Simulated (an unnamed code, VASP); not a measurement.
## Two plane-wave programs on Ir

```
Ir
1.0
     1.36294    0.78690    6.63710
    -1.36294    0.78690    6.63710
     0.00000   -1.57379    6.63710
Ir
3
Direct
  0.00000 0.00000 0.00000
  0.22292 0.22292 0.22292
  0.77708 0.77708 0.77708
```

Alike in both runs: functional r2SCAN; k mesh 9 × 9 × 9; occupations gaussian, width 0.1 eV; no spin polarisation.

The unnamed code relaxed the structure, and its values are those at the end. VASP's run is a single point on that final structure, the one shown.

|  | VASP | unnamed code |
| --- | --- | --- |
| version | VASP 6.6.1 | unnamed code |
| potentials or method | VASP PAW PBE potentials, release 64 (Ir) | scalar-relativistic, plane waves, PAW |
| plane-wave cutoff (eV) | 520 | 500 |
| valence electrons in the cell | 27 | 51 |

The unnamed code gave:

| Property | Result |
| --- | --- |
| gap on the k mesh at the Fermi level (eV) | none |
| pressure (GPa) | -0.1 |
| rms of the force components (eV/Å) | 0.001 |

Question: What did VASP give for the same quantities?

Answer: gap on the k mesh at the Fermi level (eV): none; pressure (GPa): 2.4; rms of the force components (eV/Å): 0.007.

VASP's potentials were made for PBE, not for r2SCAN. A gap of «none» marks a metal or a gap that the smearing closes. VASP's potentials hold 27 valence electrons a cell and the unnamed code's 51, so a difference there can come from the potentials and not from the codes.

Neither program's run includes spin-orbit coupling.
